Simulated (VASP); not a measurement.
Set up this calculation in VASP 6.6.1, as the native input.

- Task: single point
- Functional: PBEsol
- Potentials or basis: VASP PAW PBE potentials, release 64 (Os)
- Cutoff: 520 eV
- k mesh: 22 × 22 × 12
- Occupations: fermi-dirac, width 0.1 eV
- Spin: no spin polarisation
- Dipole correction: no
- Further INCAR settings: ALGO = Normal; EDIFF = 1e-06; NBANDS = 15

The structure of Os lies in POSCAR:

```
Os
1.0
    2.6553866623      0.0000000000      0.0000000000
   -1.3276933311      2.2996323064      0.0000000000
    0.0000000000      0.0000000000      4.1866424945
Os
2
Direct
    0.3333333333      0.6666666667      0.2500000000
    0.6666666667      0.3333333333      0.7500000000
```

One way to write it, as run:

INCAR

```
SYSTEM = Os
PREC = Accurate ; ENCUT = 520
EDIFF = 1E-6 ; ISMEAR = -1
SIGMA = 0.1 ; LREAL = .FALSE.
LASPH = .TRUE. ; NELM = 80
ALGO = Normal ; ISIF = 2
LWAVE = .FALSE. ; LCHARG = .FALSE.
GGA = PS ; NBANDS = 15
```

KPOINTS

```
Automatic mesh
0
G
  22 22 12
  0 0 0
```

Potentials or basis: VASP PAW PBE potentials, release 64 (Os).

Launch:

```sh
$ cat potpaw_PBE.64/Os/POTCAR > POTCAR
$ mpirun -np 1 vasp_std > vasp.out
```

Results of the run:

```
Pressure               : 46.0 GPa
Band gap on the k mesh : zero (bands 8 and 9 overlap by 4.53 eV)
```

Caveat: the cell stands under pressure; the PAW data sets were made with another functional, which shifts forces and pressure a little; spin-orbit coupling is left out, which moves the levels of the heavy elements.

Wall time 84 s on 1 thread of AMD EPYC 7R43 64-Core Processor (Zen 3), on a shared host, peak memory 0.19 GiB.
